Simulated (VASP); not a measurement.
# PdPt (R-3m) in VASP: a series of runs

Runs on PdPt. Level: LDA. Tasks: electric field gradients.

Program: VASP 6.6.1. These are calculated values, not measurements. Logs are shortened: lines on timing, memory, paths and dates and some standing lists are left out, and cuts for length are marked.

**1. The cell of the first run**

Symmetry: R-3m, No. 166, trigonal system. The conventional cell has a = 2.677 Å, b = 2.677 Å, c = 13.154 Å, α = 90.00°, β = 90.00°, γ = 120.00°. Within 3.5 Å of Pd (site symmetry -3m) lie 6 Pd at 2.68 Å and 6 Pt at 2.68 Å. Within 3.5 Å of Pt (site symmetry -3m) lie 6 Pt at 2.68 Å and 6 Pd at 2.68 Å.

**2. Electric field gradients, LDA (13.61 Å³/atom)**

INCAR

```
ALGO = Normal
EDIFF = 1E-8
ENCUT = 470
GGA_COMPAT = F
ISIF = 2
ISMEAR = -1
LASPH = T
LCHARG = F
LEFG = T
LREAL = F
LWAVE = F
NBANDS = 25
NELM = 120
PREC = Accurate
SIGMA = 0.05
```

KPOINTS

```
k-points
0
Gamma
  15 15 15
```

POSCAR

```
PdPt
1.0
    1.3384581199      0.7727591558      4.3845908709
   -1.3384581199      0.7727591558      4.3845908709
    0.0000000000     -1.5455183116      4.3845908709
Pd Pt
1 1
Direct
    0.0000000000      0.0000000000      0.0000000000
    0.5000000000      0.5000000000      0.5000000000
```

Potentials or basis: VASP PAW LDA potentials, release 64 (Pd_sv_GW, Pt_sv_GW).

Launch:

```console
$ cat potpaw_LDA.64/Pd_sv_GW/POTCAR potpaw_LDA.64/Pt_sv_GW/POTCAR > POTCAR
$ mpirun -np 1 vasp_std > vasp.out
```

OUTCAR:

```text
EDIFF = 1E-8
   ENCUT = 470
   ISIF = 2
   ISMEAR = -1
   LASPH = T
   LREAL = F
   NELM = 120
   PREC = Accurate

 ion  position               nearest neighbor table
   1  0.000  0.000  0.000-   2 2.68   2 2.68   2 2.68   2 2.68   2 2.68   2 2.68
   2  0.500  0.500  0.500-   1 2.68   1 2.68   1 2.68   1 2.68   1 2.68   1 2.68

  LATTYP: Found a trigonal (rhomboedric) cell.
 ALAT       =     4.6490067710
 COS(alpha) =     0.8342249331

  Lattice vectors:

 A1 = (   1.3384581199,   0.7727591558,   4.3845908709)
 A2 = (  -1.3384581199,   0.7727591558,   4.3845908709)
 A3 = (   0.0000000000,  -1.5455183116,   4.3845908709)

Analysis of symmetry for initial positions (statically):
=====================================================================
 Subroutine PRICEL returns:
 Original cell was already a primitive cell.

 Routine SETGRP: Setting up the symmetry group for a
 trigonal (rhombohedral) supercell.

 Subroutine GETGRP returns: Found 12 space group operations
 (whereof 12 operations were pure point group operations)
 out of a pool of 12 trial point group operations.

The static configuration has the point symmetry D_3d.

Analysis of symmetry for dynamics (positions and initial velocities):
=====================================================================
 Subroutine PRICEL returns:
 Original cell was already a primitive cell.

 Routine SETGRP: Setting up the symmetry group for a
 trigonal (rhombohedral) supercell.

 Subroutine GETGRP returns: Found 12 space group operations
 (whereof 12 operations were pure point group operations)
 out of a pool of 12 trial point group operations.

The dynamic configuration has the point symmetry D_3d.

 Subroutine INISYM returns: Found 12 space group operations
 (whereof 12 operations are pure point group operations),
 and found     1 'primitive' translations

----------------------------------------------------------------------------------------

                                     Primitive cell

  volume of cell :      27.2100

  direct lattice vectors                    reciprocal lattice vectors
     1.338458120  0.772759156  4.384590871     0.373564173  0.215677376  0.076023817
    -1.338458120  0.772759156  4.384590871    -0.373564173  0.215677376  0.076023817
     0.000000000 -1.545518312  4.384590871     0.000000000 -0.431354751  0.076023817

  length of vectors
     4.649006771  4.649006771  4.649006771     0.438002902  0.438002902  0.438002902

  position of ions in fractional coordinates (direct lattice)
     0.000000000  0.000000000  0.000000000
     0.500000000  0.500000000  0.500000000

  ion indices of the primitive-cell ions
   primitive index   ion index
                 1           1
                 2           2

----------------------------------------------------------------------------------------

 KPOINTS: k-points

Automatic generation of k-mesh.
 Grid dimensions read from file:
 generate k-points for:   15   15   15

 Generating k-lattice:

  Cartesian coordinates                     Fractional coordinates (reciprocal lattice)
     0.024904278  0.014378492  0.005068254     0.066666667  0.000000000  0.000000000
    -0.024904278  0.014378492  0.005068254     0.000000000  0.066666667  0.000000000
     0.000000000 -0.028756983  0.005068254     0.000000000  0.000000000  0.066666667

  Length of vectors
     0.029200193  0.029200193  0.029200193

  Shift w.r.t. Gamma in fractional coordinates (k-lattice)
     0.000000000  0.000000000  0.000000000

 Subroutine IBZKPT returns following result:
 ===========================================

 Found    344 irreducible k-points:

 Following reciprocal coordinates:
            Coordinates               Weight
  0.000000  0.000000  0.000000      1.000000
  0.066667  0.000000  0.000000      6.000000
  0.133333  0.000000  0.000000      6.000000
  0.200000  0.000000  0.000000      6.000000
  0.266667  0.000000  0.000000      6.000000
  0.333333  0.000000  0.000000      6.000000
[... 16 lines left out ...]
  0.133333  0.133333  0.000000      6.000000
  0.200000  0.133333  0.000000     12.000000
 [... further k-points ...]
   k-points           NKPTS =    344   k-points in BZ     NKDIM =    344   number of bands    NBANDS=     25
   number of dos      NEDOS =    301   number of ions     NIONS =      2
   total plane-waves  NPLWV =  46656
   dimension x,y,z NGX =    36 NGY =   36 NGZ =   36
   dimension x,y,z NGXF=    72 NGYF=   72 NGZF=   72
   ions per type =               1   1
   NGX,Y,Z   is equivalent  to a cutoff of  12.87, 12.87, 12.87 a.u.
   NGXF,Y,Z  is equivalent  to a cutoff of  25.75, 25.75, 25.75 a.u.
 SYSTEM =  unknown system
   PREC   = accura    normal or accurate (medium, high low for compatibility)
   ISTART =      0    job   : 0-new  1-cont  2-samecut
   ICHARG =      2    charge: 1-file 2-atom 10-const
   ISPIN  =      1    spin polarized calculation?
   LNONCOLLINEAR =      F non collinear calculations
   LSORBIT =      F    spin-orbit coupling
   LASPH  =      T    aspherical Exc in radial PAW
   ENCUT  =  470.0 eV  34.54 Ry    5.88 a.u.   8.22  8.22  8.22*2*pi/ulx,y,z
   NELM   =    120;   NELMIN=  2; NELMDL= -5     # of ELM steps
   EDIFF  = 0.1E-07   stopping-criterion for ELM
   LREAL  =      F    real-space projection
   EDIFFG = 0.1E-06   stopping-criterion for IOM
   NSW    =      0    number of steps for IOM
   IBRION =     -1    ionic relax: 0-MD 1-quasi-New 2-CG
   NFREE  =      0    steps in history (QN), initial steepest desc. (CG)
   ISIF   =      2    stress and relaxation
   ISYM   =      2    0-nonsym 1-usesym 2-fastsym
   POTIM  = 0.5000    time-step for ionic-motion
   TEBEG  =    0.0;   TEEND  =   0.0 temperature during run
   PSTRESS=    0.0 pullay stress
   NELECT =      36.0000    total number of electrons
   NUPDOWN=      -1.0000    fix difference up-down
   EMIN   =  10.00;   EMAX   =-10.00  energy-range for DOS
   EFERMI =   0.00;   METHOD = LEGACY
   ISMEAR =    -1;   SIGMA  =   0.05  broadening in eV -4-tet -1-fermi 0-gaus
   EFERMI_NEDOS =   21; number of points for ismear=-14 and -15
   IALGO  =     38    algorithm
   IMIX   =      4    mixing-type and parameters
     AMIX     =   0.40;   BMIX     =  1.00
     AMIX_MAG =   1.60;   BMIX_MAG =  1.00
  volume/ion in A,a.u.               =      13.61        91.81
  Fermi-wavevector in a.u.,A,eV,Ry     =   1.797212  3.396238 43.946409  3.229970
  Thomas-Fermi vector in A             =   2.858601
   LORBIT       =      0    0 simple, 1 ext, 2 COOP (PROOUT), +10 PAW based schemes
   GGA     = CA    functional components
   LHFCALC =     F    Hartree Fock is set to
   AEXX    =    0.0000 exact exchange contribution
   IVDW    =     0    specifies the selected vdW correction
   LEPSILON=     F    determine dielectric tensor
   LRPA    =     F    only Hartree local field effects (RPA)
 non-spin polarized calculation
  energy-cutoff  :      470.00
  volume of cell :       27.21
 maximum number of plane-waves:       663
 NGX is ok and might be reduce to    36

 number of electron      36.0000005 magnetization

 Free energy of the ion-electron system (eV)
  ---------------------------------------------------
  ext. energy  EPLUGINS =         0.00000000
  ---------------------------------------------------
  free energy    TOTEN  =       -12.34328918 eV

  energy without entropy =      -12.31598728  energy(sigma->0) =      -12.32963823

 E-fermi :  10.9669     XC(G=0): -14.7431

 val. band max:       10.9660755972   @ k =  -0.4000   0.2000   0.2000
 cond. band min:      10.9679962864   @ k =   0.2667   0.2667   0.1333
 fundamental gap:      0.0019206893
 Fermi energy:        10.9669382062

 k-point     1 :       0.0000    0.0000    0.0000
  band No.  band energies     occupation
      1     -87.4590      2.00000
      2     -73.0837      2.00000
      3     -41.9177      2.00000
      4     -41.7113      2.00000
      5     -41.7113      2.00000
      6     -39.1365      2.00000
[... 17 lines left out ...]
     24      31.5181      0.00000
     25      31.5436      0.00000

 k-point     2 :       0.0667    0.0000    0.0000
  band No.  band energies     occupation
      1     -87.4570      2.00000
      2     -73.0813      2.00000
      3     -41.9124      2.00000
      4     -41.7337      2.00000
      5     -41.7163      2.00000
      6     -39.1350      2.00000
[... 608 lines left out ...]
 k-point    24 :       0.2000    0.1333    0.0000
  band No.  band energies     occupation
      1     -87.4479      2.00000
      2     -73.0685      2.00000
      3     -41.8874      2.00000
      4     -41.8564      2.00000
      5     -41.7494      2.00000
      6     -39.1311      2.00000
[... 17 lines left out ...]
     24      28.3158      0.00000
     25      28.6944      0.00000

 [... further k-points ...]

------------------------ aborting loop because EDIFF is reached ----------------------------------------

  FORCE on cell =-STRESS in cart. coord.  units (eV):
  Direction    XX          YY          ZZ          XY          YZ          ZX
  --------------------------------------------------------------------------------------
  -------------------------------------------------------------------------------------
  Total        2.5686030      2.5686030      2.5253299      0.0000000      0.0000000      0.0000000
  in kB      151.2440478    151.2440478    148.6960507      0.0000000      0.0000000      0.0000000
  external PRESSURE =     150.3947154 kB  Pullay stress =       0.0000000 kB

 VOLUME and BASIS-vectors are now :
 -----------------------------------------------------------------------------
  energy-cutoff  :      470.00
  volume of cell :       27.21
      direct lattice vectors                 reciprocal lattice vectors
     1.338458120  0.772759156  4.384590871     0.373564173  0.215677376  0.076023817
    -1.338458120  0.772759156  4.384590871    -0.373564173  0.215677376  0.076023817
     0.000000000 -1.545518312  4.384590871     0.000000000 -0.431354751  0.076023817

 POSITION                                       TOTAL-FORCE (eV/Angst)
 -----------------------------------------------------------------------------------
      0.00000      0.00000      0.00000        -0.000000      0.000000     -0.000000
      0.00000      0.00000      6.57689         0.000000     -0.000000      0.000000
 -----------------------------------------------------------------------------------
    total drift:                                0.000000     -0.000000      0.000000

  FREE ENERGIE OF THE ION-ELECTRON SYSTEM (eV)
  ---------------------------------------------------
  free  energy   TOTEN  =       -12.3432891794 eV

  energy  without entropy=      -12.3159872819  energy(sigma->0) =      -12.32963823

 Electric field gradients (V/A^2)
---------------------------------------------------------------------
 ion       V_xx      V_yy      V_zz      V_xy      V_xz      V_yz
---------------------------------------------------------------------
   1      -4.005    -4.005     8.009    -0.000    -0.000    -0.000
   2      -5.564    -5.564    11.128    -0.000     0.000    -0.000
---------------------------------------------------------------------

 Electric field gradients after diagonalization (V/A^2)
 (convention: |V_zz| > |V_xx| > |V_yy|)
----------------------------------------------------------------------
 ion       V_xx      V_yy      V_zz     asymmetry (V_yy - V_xx)/ V_zz
----------------------------------------------------------------------
   1      -4.005    -4.005     8.009       0.000
   2      -5.564    -5.564    11.128       0.000
----------------------------------------------------------------------

           NMR quadrupolar parameters

 Cq : quadrupolar parameter    Cq=e*Q*V_zz/h
 eta: asymmetry parameters     (V_yy - V_xx)/ V_zz
 Q  : nuclear electric quadrupole moment in mb (millibarn)
----------------------------------------------------------------------
 ion       Cq(MHz)       eta       Q (mb)
----------------------------------------------------------------------
   1       0.019       0.000       1.000
   2       0.027       0.000       1.000
----------------------------------------------------------------------
```

It took 13 min on 1 thread of Intel Xeon Platinum 8259CL at 2.50GHz (Skylake/Cascade Lake), shared host; peak memory 0.39 GiB.

What came out:

- Free energy: -12.3433 eV
- Pressure: 15.0 GPa
- Band gap on the k mesh: zero (bands 18 and 19 overlap by 1.78 eV)
- Largest electric field gradient by atom: Pd +8.0; Pt +11.1 V/Å²

Electric field gradients, principal values (V/Å²):
```
atom   least  middle  greatest (by size)
1 Pd  -4.005  -4.005               8.009
2 Pt  -5.564  -5.564              11.128
```

Caveat: the cell stands under pressure; without QUAD_EFG the Cq values of the log hold for a quadrupole moment of 1 mb, not for the nuclei; spin-orbit coupling is left out, which moves the levels of the heavy elements.

**3. Electric field gradients, LDA (15.12 Å³/atom)**

This run uses another cell than the first one, of 15.12 Å³/atom.

INCAR

```
SYSTEM = PdPt
  PREC = Accurate
  ENCUT = 470
  EDIFF = 1E-8
  ISMEAR = -1
  SIGMA = 0.05
  LREAL = .False.
  LASPH = .True.
  NELM = 120
  ALGO = Normal
  ISIF = 2
  LWAVE = .False.
  LCHARG = .False.
  GGA = CA
  LEFG = .True.
  NBANDS = 25
  GGA_COMPAT = .False.
```

KPOINTS

```
regular mesh
0
Gamma
  15 15 15
  0 0 0
```

POSCAR

```
PdPt
1.0
    1.3841154119      0.7991194057      4.5556623728
   -1.3841154119      0.7991194057      4.5556623728
    0.0000000000     -1.5982388113      4.5556623728
Pd Pt
1 1
Direct
    0.0000000000      0.0000000000      0.0000000000
    0.5000000000      0.5000000000      0.5000000000
```

Potentials or basis: VASP PAW LDA potentials, release 64 (Pd_sv_GW, Pt_sv_GW).

Launch:

```console
$ cat potpaw_LDA.64/Pd_sv_GW/POTCAR potpaw_LDA.64/Pt_sv_GW/POTCAR > POTCAR
$ mpirun -np 1 vasp_std > vasp.out
```

OUTCAR:

```text
SYSTEM = PdPt
   PREC = Accurate
   ENCUT = 470
   EDIFF = 1E-8
   ISMEAR = -1
   LREAL = .False.
   LASPH = .True.
   NELM = 120
   ISIF = 2
   GGA = CA

 ion  position               nearest neighbor table
   1  0.000  0.000  0.000-   2 2.78   2 2.78   2 2.78   2 2.78   2 2.78   2 2.78
   2  0.500  0.500  0.500-   1 2.78   1 2.78   1 2.78   1 2.78   1 2.78   1 2.78

  LATTYP: Found a trigonal (rhomboedric) cell.
 ALAT       =     4.8278801718
 COS(alpha) =     0.8356152067

  Lattice vectors:

 A1 = (   1.3841154119,   0.7991194057,   4.5556623728)
 A2 = (  -1.3841154119,   0.7991194057,   4.5556623728)
 A3 = (   0.0000000000,  -1.5982388113,   4.5556623728)

Analysis of symmetry for initial positions (statically):
=====================================================================
 Subroutine PRICEL returns:
 Original cell was already a primitive cell.

 Routine SETGRP: Setting up the symmetry group for a
 trigonal (rhombohedral) supercell.

 Subroutine GETGRP returns: Found 12 space group operations
 (whereof 12 operations were pure point group operations)
 out of a pool of 12 trial point group operations.

The static configuration has the point symmetry D_3d.

Analysis of symmetry for dynamics (positions and initial velocities):
=====================================================================
 Subroutine PRICEL returns:
 Original cell was already a primitive cell.

 Routine SETGRP: Setting up the symmetry group for a
 trigonal (rhombohedral) supercell.

 Subroutine GETGRP returns: Found 12 space group operations
 (whereof 12 operations were pure point group operations)
[... 158 lines left out ...]
  band No.  band energies     occupation
      1     -88.9622      2.00000
      2     -74.5969      2.00000
      3     -43.3630      2.00000
      4     -43.2652      2.00000
      5     -43.2652      2.00000
      6     -40.6303      2.00000
[... 661 lines left out ...]
     24      25.8432      0.00000
     25      26.3340      0.00000

 [... further k-points ...]

------------------------ aborting loop because EDIFF is reached ----------------------------------------

  FORCE on cell =-STRESS in cart. coord.  units (eV):
  Direction    XX          YY          ZZ          XY          YZ          ZX
  --------------------------------------------------------------------------------------
  -------------------------------------------------------------------------------------
  Total       -2.6630019     -2.6630019     -2.7026756      0.0000000     -0.0000000      0.0000000
  in kB     -141.1221856   -141.1221856   -143.2246389      0.0000000     -0.0000000      0.0000000
  external PRESSURE =    -141.8230034 kB  Pullay stress =       0.0000000 kB

 VOLUME and BASIS-vectors are now :
 -----------------------------------------------------------------------------
  energy-cutoff  :      470.00
  volume of cell :       30.23
      direct lattice vectors                 reciprocal lattice vectors
     1.384115412  0.799119406  4.555662373     0.361241552  0.208562907  0.073169016
    -1.384115412  0.799119406  4.555662373    -0.361241552  0.208562907  0.073169016
     0.000000000 -1.598238811  4.555662373     0.000000000 -0.417125815  0.073169016

 POSITION                                       TOTAL-FORCE (eV/Angst)
 -----------------------------------------------------------------------------------
      0.00000      0.00000      0.00000        -0.000000      0.000000      0.000000
      0.00000      0.00000      6.83349         0.000000     -0.000000     -0.000000
 -----------------------------------------------------------------------------------
    total drift:                                0.000000     -0.000000      0.000000

  FREE ENERGIE OF THE ION-ELECTRON SYSTEM (eV)
  ---------------------------------------------------
  free  energy   TOTEN  =       -12.3988291180 eV

  energy  without entropy=      -12.3664369534  energy(sigma->0) =      -12.38263304

 Electric field gradients (V/A^2)
---------------------------------------------------------------------
 ion       V_xx      V_yy      V_zz      V_xy      V_xz      V_yz
---------------------------------------------------------------------
   1      -4.305    -4.305     8.611     0.000     0.000    -0.000
   2      -2.071    -2.071     4.142    -0.000    -0.000    -0.000
---------------------------------------------------------------------

 Electric field gradients after diagonalization (V/A^2)
 (convention: |V_zz| > |V_xx| > |V_yy|)
----------------------------------------------------------------------
 ion       V_xx      V_yy      V_zz     asymmetry (V_yy - V_xx)/ V_zz
----------------------------------------------------------------------
   1      -4.305    -4.305     8.611       0.000
   2      -2.071    -2.071     4.142       0.000
----------------------------------------------------------------------

           NMR quadrupolar parameters

 Cq : quadrupolar parameter    Cq=e*Q*V_zz/h
 eta: asymmetry parameters     (V_yy - V_xx)/ V_zz
 Q  : nuclear electric quadrupole moment in mb (millibarn)
----------------------------------------------------------------------
 ion       Cq(MHz)       eta       Q (mb)
----------------------------------------------------------------------
   1       0.021       0.000       1.000
   2       0.010       0.000       1.000
----------------------------------------------------------------------
```

Wall time 6.4 min (1 thread of Intel Xeon Platinum 8488C (Sapphire Rapids), shared host); peak memory 0.41 GiB.

Results:

- Free energy: -12.3988 eV
- Pressure: -14.2 GPa
- Band gap on the k mesh: zero (bands 18 and 19 overlap by 1.48 eV)
- Largest electric field gradient by atom: Pd +8.6; Pt +4.1 V/Å²

Stress tensor (GPa, compression positive):
```
-14.11   0.00   0.00
  0.00 -14.11   0.00
  0.00   0.00 -14.32
```

Levels at points of the mesh, in eV from the Fermi level:
| k point | band 16 | band 17 | band 18 | band 19 | band 20 | band 21 |
| --- | --- | --- | --- | --- | --- | --- |
| (0.00, 0.00, 0.00) | -1.37 | -1.37 | 0.01 | 0.01 | 0.23 | 6.44 |

Electric field gradients, principal values (V/Å²):
```csv
atom,least,middle,greatest (by size)
1 Pd,-4.305,-4.305,8.611
2 Pt,-2.071,-2.071,4.142
```

Caveat: the cell stands under tension; without QUAD_EFG the Cq values of the log hold for a quadrupole moment of 1 mb, not for the nuclei; spin-orbit coupling is left out, which moves the levels of the heavy elements.
